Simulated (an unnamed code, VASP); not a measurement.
## One calculation of Al2O3, two programs

```
CELL_PARAMETERS angstrom
4.81106 0.00000 0.00000
-2.40553 4.16650 0.00000
0.00000 0.00000 22.23939
ATOMIC_POSITIONS crystal
Al 0.33333 0.66667 0.34880
Al 0.00000 0.00000 0.39159
Al 0.66667 0.33333 0.40460
Al 0.33333 0.66667 0.49102
Al 0.00000 0.00000 0.50898
Al 0.66667 0.33333 0.59540
Al 0.33333 0.66667 0.60841
Al 0.00000 0.00000 0.65120
O 0.68164 0.02547 0.35282
O 0.97453 0.65617 0.35282
O 0.34383 0.31836 0.35282
O 0.00288 0.31293 0.45000
O 0.68707 0.68995 0.45000
O 0.31005 0.99712 0.45000
O 0.33046 0.35374 0.55000
O 0.64626 0.97672 0.55000
O 0.02328 0.66954 0.55000
O 0.65169 0.64119 0.64718
O 0.35881 0.01050 0.64718
O 0.98950 0.34831 0.64718
```

Alike in both runs: functional PBE; k mesh 4 × 4 × 1; occupations gaussian, width 0.03 eV; no spin polarisation.

The unnamed code relaxed the structure, and its values are those at the end. VASP's run is a single point on that final structure, the one shown.

|  | VASP | unnamed code |
| --- | --- | --- |
| version | VASP 6.6.1 | unnamed code |
| potentials or method | VASP PAW PBE potentials, release 64 (Al, O), cutoff 520 eV | scalar-relativistic, plane waves, PAW |
| valence electrons in the cell | 96 | 96 |

|  | VASP | unnamed code | unnamed code less VASP |
| --- | --- | --- | --- |
| gap on the k mesh at the Fermi level (eV) | 4.76 | 4.76 | +0.002 |
| least direct gap on the mesh (eV) | 4.76 | 4.76 | +0.002 |
| rms of the force components (eV/Å) | 0.022 | 0.018 | -0.0039 |

The unnamed code's warnings: structure snapped to symmetry.

Time and hardware:

|  | unnamed code | VASP |
| --- | --- | --- |
| wall time | 19 s | not given |
| run on | 2 threads | 1 core |
| processor | AMD EPYC 7R13 (Zen 3) | AMD EPYC 7R13 |
| GPUs | 1 NVIDIA H100 GPU | none |
| launch command | not recorded | `mpirun -np 1 vasp_std > vasp.out` |

Each run was timed once on a host shared with other jobs, which can slow it. The unnamed code's time covers its whole relaxation, of 7 steps. The unnamed code was a development build.
